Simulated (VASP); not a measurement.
# MgSe (F-43m) in VASP: a series of runs

The runs below take MgSe through single point, with PBEsol.

All numbers are computed with VASP 6.6.1; they aren't measurements. Logs are shortened: lines on timing, memory, paths and dates and some standing lists are left out, and cuts for length are marked.

## 1. The cell of the first run

It takes space group F-43m (No. 216, cubic). The conventional cell has a = 5.841 Å, b = 5.841 Å, c = 5.841 Å, α = 90.00°, β = 90.00°, γ = 90.00°. Within 3.3 Å of Mg (site symmetry -43m) lie 4 Se at 2.53 Å. Se (site symmetry -43m) has 4 Mg at 2.53 Å within 3.3 Å.

## 2. Single point, PBEsol

INCAR

```
SYSTEM = MgSe
ALGO     = Normal         ! electronic algorithm
EDIFF    = 1E-6           ! SCF threshold, eV
ENCUT    = 600            ! plane-wave cutoff, eV
GGA      = PS             ! functional
GGA_COMPAT= .FALSE.      
ISIF     = 2              ! what is computed and relaxed
ISMEAR   = 0              ! smearing method
LASPH    = .TRUE.         ! aspherical terms in the spheres
LCHARG   = .FALSE.        ! write CHGCAR
LREAL    = .FALSE.        ! projectors in reciprocal space
LWAVE    = .FALSE.        ! write WAVECAR
NBANDS   = 11             ! bands
NELM     = 120            ! most SCF steps
PREC     = Accurate       ! precision mode
SIGMA    = 0.1            ! smearing width, eV
```

KPOINTS

```
k-points
0
G
  6 6 6
  0 0 0
```

POSCAR

```
MgSe
1.0
    0.0000000000      2.9206758812      2.9206758812
    2.9206758812      0.0000000000      2.9206758812
    2.9206758812      2.9206758812      0.0000000000
Mg Se
1 1
Direct
    0.0000000000      0.0000000000      0.0000000000
    0.7500000000      0.7500000000      0.7500000000
```

Potentials or basis: VASP PAW PBE potentials, release 64 (Mg, Se).

Command:

```bash
> cat potpaw_PBE.64/Mg/POTCAR potpaw_PBE.64/Se/POTCAR > POTCAR
> mpirun -np 1 vasp_std > vasp.out
```

OUTCAR:

```text
SYSTEM = MgSe
   EDIFF = 1E-6
   ENCUT = 600
   GGA = PS
   ISIF = 2
   ISMEAR = 0
   LASPH = .TRUE.
   LREAL = .FALSE.
   NELM = 120
   PREC = Accurate

 ion  position               nearest neighbor table
   1  0.000  0.000  0.000-   2 2.53   2 2.53   2 2.53   2 2.53
   2  0.750  0.750  0.750-   1 2.53   1 2.53   1 2.53   1 2.53

  LATTYP: Found a face centered cubic cell.
 ALAT       =     5.8413517624

  Lattice vectors:

 A1 = (   0.0000000000,   2.9206758812,   2.9206758812)
 A2 = (   2.9206758812,   0.0000000000,   2.9206758812)
 A3 = (   2.9206758812,   2.9206758812,   0.0000000000)

Analysis of symmetry for initial positions (statically):
=====================================================================
 Subroutine PRICEL returns:
 Original cell was already a primitive cell.

 Routine SETGRP: Setting up the symmetry group for a
 face centered cubic supercell.

 Subroutine GETGRP returns: Found 24 space group operations
 (whereof 24 operations were pure point group operations)
 out of a pool of 48 trial point group operations.

The static configuration has the point symmetry T_d .

Analysis of symmetry for dynamics (positions and initial velocities):
=====================================================================
 Subroutine PRICEL returns:
 Original cell was already a primitive cell.

 Routine SETGRP: Setting up the symmetry group for a
 face centered cubic supercell.

 Subroutine GETGRP returns: Found 24 space group operations
 (whereof 24 operations were pure point group operations)
 out of a pool of 48 trial point group operations.

The dynamic configuration has the point symmetry T_d .

 Subroutine INISYM returns: Found 24 space group operations
 (whereof 24 operations are pure point group operations),
 and found     1 'primitive' translations

----------------------------------------------------------------------------------------

                                     Primitive cell

  volume of cell :      49.8288

  direct lattice vectors                    reciprocal lattice vectors
     0.000000000  2.920675881  2.920675881    -0.171193251  0.171193251  0.171193251
     2.920675881  0.000000000  2.920675881     0.171193251 -0.171193251  0.171193251
     2.920675881  2.920675881  0.000000000     0.171193251  0.171193251 -0.171193251

  length of vectors
     4.130459442  4.130459442  4.130459442     0.296515409  0.296515409  0.296515409

  position of ions in fractional coordinates (direct lattice)
     0.000000000  0.000000000  0.000000000
     0.750000000  0.750000000  0.750000000

  ion indices of the primitive-cell ions
   primitive index   ion index
                 1           1
                 2           2

----------------------------------------------------------------------------------------

 KPOINTS: k-points

Automatic generation of k-mesh.
 Grid dimensions read from file:
 generate k-points for:    6    6    6

 Generating k-lattice:

  Cartesian coordinates                     Fractional coordinates (reciprocal lattice)
    -0.028532209  0.028532209  0.028532209     0.166666667  0.000000000  0.000000000
     0.028532209 -0.028532209  0.028532209     0.000000000  0.166666667  0.000000000
     0.028532209  0.028532209 -0.028532209     0.000000000  0.000000000  0.166666667

  Length of vectors
     0.049419235  0.049419235  0.049419235

  Shift w.r.t. Gamma in fractional coordinates (k-lattice)
     0.000000000  0.000000000  0.000000000

 Subroutine IBZKPT returns following result:
 ===========================================

 Found     16 irreducible k-points:

 Following reciprocal coordinates:
            Coordinates               Weight
  0.000000  0.000000  0.000000      1.000000
  0.166667  0.000000  0.000000      8.000000
  0.333333  0.000000  0.000000      8.000000
  0.500000  0.000000  0.000000      4.000000
  0.166667  0.166667  0.000000      6.000000
  0.333333  0.166667  0.000000     24.000000
[... 8 lines left out ...]
 -0.333333  0.333333  0.166667     24.000000
 -0.333333  0.500000  0.166667     12.000000
   k-points           NKPTS =     16   k-points in BZ     NKDIM =     16   number of bands    NBANDS=     11
   number of dos      NEDOS =    301   number of ions     NIONS =      2
   total plane-waves  NPLWV =  46656
   dimension x,y,z NGX =    36 NGY =   36 NGZ =   36
   dimension x,y,z NGXF=    72 NGYF=   72 NGZF=   72
   ions per type =               1   1
   NGX,Y,Z   is equivalent  to a cutoff of  14.49, 14.49, 14.49 a.u.
   NGXF,Y,Z  is equivalent  to a cutoff of  28.98, 28.98, 28.98 a.u.
 SYSTEM =  MgSe
   PREC   = accura    normal or accurate (medium, high low for compatibility)
   ISTART =      0    job   : 0-new  1-cont  2-samecut
   ICHARG =      2    charge: 1-file 2-atom 10-const
   ISPIN  =      1    spin polarized calculation?
   LNONCOLLINEAR =      F non collinear calculations
   LSORBIT =      F    spin-orbit coupling
   LASPH  =      T    aspherical Exc in radial PAW
   ENCUT  =  600.0 eV  44.10 Ry    6.64 a.u.   8.25  8.25  8.25*2*pi/ulx,y,z
   NELM   =    120;   NELMIN=  2; NELMDL= -5     # of ELM steps
   EDIFF  = 0.1E-05   stopping-criterion for ELM
   LREAL  =      F    real-space projection
   EDIFFG = 0.1E-04   stopping-criterion for IOM
   NSW    =      0    number of steps for IOM
   IBRION =     -1    ionic relax: 0-MD 1-quasi-New 2-CG
   NFREE  =      0    steps in history (QN), initial steepest desc. (CG)
   ISIF   =      2    stress and relaxation
   ISYM   =      2    0-nonsym 1-usesym 2-fastsym
   POTIM  = 0.5000    time-step for ionic-motion
   TEBEG  =    0.0;   TEEND  =   0.0 temperature during run
   PSTRESS=    0.0 pullay stress
   NELECT =       8.0000    total number of electrons
   NUPDOWN=      -1.0000    fix difference up-down
   EMIN   =  10.00;   EMAX   =-10.00  energy-range for DOS
   EFERMI =   0.00;   METHOD = LEGACY
   ISMEAR =     0;   SIGMA  =   0.10  broadening in eV -4-tet -1-fermi 0-gaus
   EFERMI_NEDOS =   21; number of points for ismear=-14 and -15
   IALGO  =     38    algorithm
   IMIX   =      4    mixing-type and parameters
     AMIX     =   0.40;   BMIX     =  1.00
     AMIX_MAG =   1.60;   BMIX_MAG =  1.00
  volume/ion in A,a.u.               =      24.91       168.13
  Fermi-wavevector in a.u.,A,eV,Ry     =   0.889771  1.681423 10.771624  0.791692
  Thomas-Fermi vector in A             =   2.011375
   LORBIT       =      0    0 simple, 1 ext, 2 COOP (PROOUT), +10 PAW based schemes
   GGA     = PS    functional components
   LHFCALC =     F    Hartree Fock is set to
   AEXX    =    0.0000 exact exchange contribution
   IVDW    =     0    specifies the selected vdW correction
   LEPSILON=     F    determine dielectric tensor
   LRPA    =     F    only Hartree local field effects (RPA)
 non-spin polarized calculation
 Gauss-broadening in eV      SIGMA  =   0.10
  energy-cutoff  :      600.00
  volume of cell :       49.83
 maximum number of plane-waves:      1687
 NGX is ok and might be reduce to    36
   NGX = 17   NGY = 17   NGZ = 17

 number of electron       8.0000000 magnetization

 Free energy of the ion-electron system (eV)
  ---------------------------------------------------
  ext. energy  EPLUGINS =         0.00000000
  ---------------------------------------------------
  free energy    TOTEN  =        -7.98555233 eV

  energy without entropy =       -7.98555233  energy(sigma->0) =       -7.98555233

 E-fermi :   1.4028     XC(G=0):  -8.5588

 val. band max:        0.9045637403   @ k =   0.0000   0.0000   0.0000
 cond. band min:       3.6366974685   @ k =   0.0000   0.0000   0.0000
 fundamental gap:      2.7321337282
 Fermi energy:         1.4027805504

 k-point     1 :       0.0000    0.0000    0.0000
  band No.  band energies     occupation
      1     -10.8981      2.00000
      2       0.9046      2.00000
      3       0.9046      2.00000
      4       0.9046      2.00000
      5       3.6367      0.00000
      6       8.0951      0.00000
      7       8.0951      0.00000
      8       8.0951      0.00000
      9      11.2835      0.00000
     10      11.2835      0.00000
     11      12.8029      0.00000

 k-point     2 :       0.1667    0.0000    0.0000
  band No.  band energies     occupation
      1     -10.7560      2.00000
      2      -0.3570      2.00000
      3       0.7961      2.00000
      4       0.7961      2.00000
      5       4.7552      0.00000
      6       7.9283      0.00000
      7       8.3606      0.00000
      8       8.3606      0.00000
      9      10.5403      0.00000
     10      10.5403      0.00000
     11      12.3197      0.00000

 k-point     3 :       0.3333    0.0000    0.0000
  band No.  band energies     occupation
      1     -10.4398      2.00000
      2      -1.9080      2.00000
      3       0.6025      2.00000
      4       0.6025      2.00000
      5       5.2796      0.00000
      6       8.1131      0.00000
      7       8.1131      0.00000
      8       8.7248      0.00000
      9      11.4771      0.00000
     10      11.4771      0.00000
     11      11.7357      0.00000

 k-point     4 :       0.5000    0.0000    0.0000
  band No.  band energies     occupation
      1     -10.2612      2.00000
      2      -2.5366      2.00000
      3       0.5151      2.00000
      4       0.5151      2.00000
      5       5.2049      0.00000
      6       7.8325      0.00000
      7       7.8325      0.00000
      8       9.1176      0.00000
      9      12.7234      0.00000
     10      13.8962      0.00000
     11      13.8962      0.00000
[... 127 lines left out ...]
 k-point    14 :       0.5000    0.3333    0.1667
  band No.  band energies     occupation
      1     -10.2235      2.00000
      2      -1.8330      2.00000
      3      -0.6071      2.00000
      4       0.0859      2.00000
      5       6.0365      0.00000
      6       7.3367      0.00000
      7       7.7441      0.00000
      8      10.2235      0.00000
      9      11.0282      0.00000
     10      13.4454      0.00000
     11      14.9111      0.00000

 k-point    15 :      -0.3333    0.3333    0.1667
  band No.  band energies     occupation
      1     -10.1021      2.00000
      2      -1.9444      2.00000
      3      -0.9895      2.00000
      4      -0.1437      2.00000
      5       6.1537      0.00000
      6       7.2611      0.00000
      7       8.9088      0.00000
      8       9.6455      0.00000
      9      11.2017      0.00000
     10      13.2308      0.00000
     11      14.8731      0.00000

 k-point    16 :      -0.3333    0.5000    0.1667
  band No.  band energies     occupation
      1     -10.0474      2.00000
      2      -1.9110      2.00000
      3      -0.8680      2.00000
      4      -0.5514      2.00000
      5       5.3487      0.00000
      6       7.1111      0.00000
      7       9.4981      0.00000
      8       9.9725      0.00000
      9      12.6595      0.00000
     10      14.0807      0.00000
     11      14.7486      0.00000

------------------------ aborting loop because EDIFF is reached ----------------------------------------

  FORCE on cell =-STRESS in cart. coord.  units (eV):
  Direction    XX          YY          ZZ          XY          YZ          ZX
  --------------------------------------------------------------------------------------
  -------------------------------------------------------------------------------------
  Total        0.8061947      0.8061947      0.8061947     -0.0000000      0.0000000     -0.0000000
  in kB       25.9221152     25.9221152     25.9221152     -0.0000000      0.0000000     -0.0000000
  external PRESSURE =      25.9221152 kB  Pullay stress =       0.0000000 kB

 VOLUME and BASIS-vectors are now :
 -----------------------------------------------------------------------------
  energy-cutoff  :      600.00
  volume of cell :       49.83
      direct lattice vectors                 reciprocal lattice vectors
     0.000000000  2.920675881  2.920675881    -0.171193251  0.171193251  0.171193251
     2.920675881  0.000000000  2.920675881     0.171193251 -0.171193251  0.171193251
     2.920675881  2.920675881  0.000000000     0.171193251  0.171193251 -0.171193251

 POSITION                                       TOTAL-FORCE (eV/Angst)
 -----------------------------------------------------------------------------------
      0.00000      0.00000      0.00000        -0.000000     -0.000000     -0.000000
      4.38101      4.38101      4.38101         0.000000      0.000000      0.000000
 -----------------------------------------------------------------------------------
    total drift:                               -0.000000     -0.000000     -0.000000

  FREE ENERGIE OF THE ION-ELECTRON SYSTEM (eV)
  ---------------------------------------------------
  free  energy   TOTEN  =        -7.9855523291 eV

  energy  without entropy=       -7.9855523291  energy(sigma->0) =       -7.98555233
```

It took 18 s on 1 thread of AMD EPYC 7R43 (Zen 3), shared host; peak memory 0.17 GiB.

What came out:

```
Free energy            : -7.9856 eV
Pressure               : 2.6 GPa
Band gap on the k mesh : 2.73 eV
```

Levels at points of the mesh, in eV from the valence-band top:
| k point | band 1 | band 2 | band 3 | band 4 | band 5 | band 6 | band 7 | band 8 | band 9 |
| --- | --- | --- | --- | --- | --- | --- | --- | --- | --- |
| (0.00, 0.00, 0.00) | -11.80 | 0.00 | 0.00 | 0.00 | 2.73 | 7.19 | 7.19 | 7.19 | 10.38 |
| (0.50, 0.00, 0.00) | -11.17 | -3.44 | -0.39 | -0.39 | 4.30 | 6.93 | 6.93 | 8.21 | 11.82 |
| (0.50, 0.50, 0.00) | -10.96 | -3.13 | -1.19 | -1.19 | 3.23 | 4.87 | 11.10 | 11.56 | 11.56 |

Caveat: the PAW data sets were made with another functional, which shifts forces and pressure a little. A k mesh can miss the band edges.

## 3. Single point, PBEsol

This run uses another cell than the first one, of 26.15 Å³/atom.

INCAR

```
SYSTEM = MgSe
ALGO = Normal
EDIFF = 1E-6
ENCUT = 600
GGA = PS
GGA_COMPAT = .FALSE.
ISIF = 2
ISMEAR = 0
LASPH = .TRUE.
LCHARG = .FALSE.
LREAL = .FALSE.
LWAVE = .FALSE.
NBANDS = 11
NELM = 120
PREC = Accurate
SIGMA = 0.02
```

KPOINTS

```
k-points
0
G
  8 8 8
  0 0 0
```

POSCAR

```
MgSe
1.0
    0.0000000000      2.9680006677      2.9680006677
    2.9680006677      0.0000000000      2.9680006677
    2.9680006677      2.9680006677      0.0000000000
Mg Se
1 1
Direct
    0.0000000000      0.0000000000      0.0000000000
    0.7500000000      0.7500000000      0.7500000000
```

Potentials or basis: VASP PAW PBE potentials, release 64 (Mg, Se).

Command:

```bash
> cat potpaw_PBE.64/Mg/POTCAR potpaw_PBE.64/Se/POTCAR > POTCAR
> mpirun -np 1 vasp_std > vasp.out
```

It took 25 s on 1 thread of AMD EPYC 7R43 (Zen 3), shared host; peak memory 0.18 GiB.

The run converged. Its results:

```yaml
Free_energy: -8.0060 eV
Pressure: 0.0 GPa
Band_gap_on_the_k_mesh: 2.52 eV
```

Levels at points of the mesh, in eV from the valence-band top:
```csv
k point,band 1,band 2,band 3,band 4,band 5,band 6,band 7,band 8,band 9
"(0.00, 0.00, 0.00)",-11.64,0.00,0.00,0.00,2.52,7.07,7.07,7.07,10.26
"(0.50, 0.00, 0.00)",-11.07,-3.26,-0.37,-0.37,4.15,6.86,6.86,8.03,11.47
"(0.50, 0.50, 0.00)",-10.89,-2.98,-1.13,-1.13,3.28,4.82,10.64,11.21,11.21
```

Caveat: the PAW data sets were made with another functional, which shifts forces and pressure a little.

(Continued in part 2 of 2.)
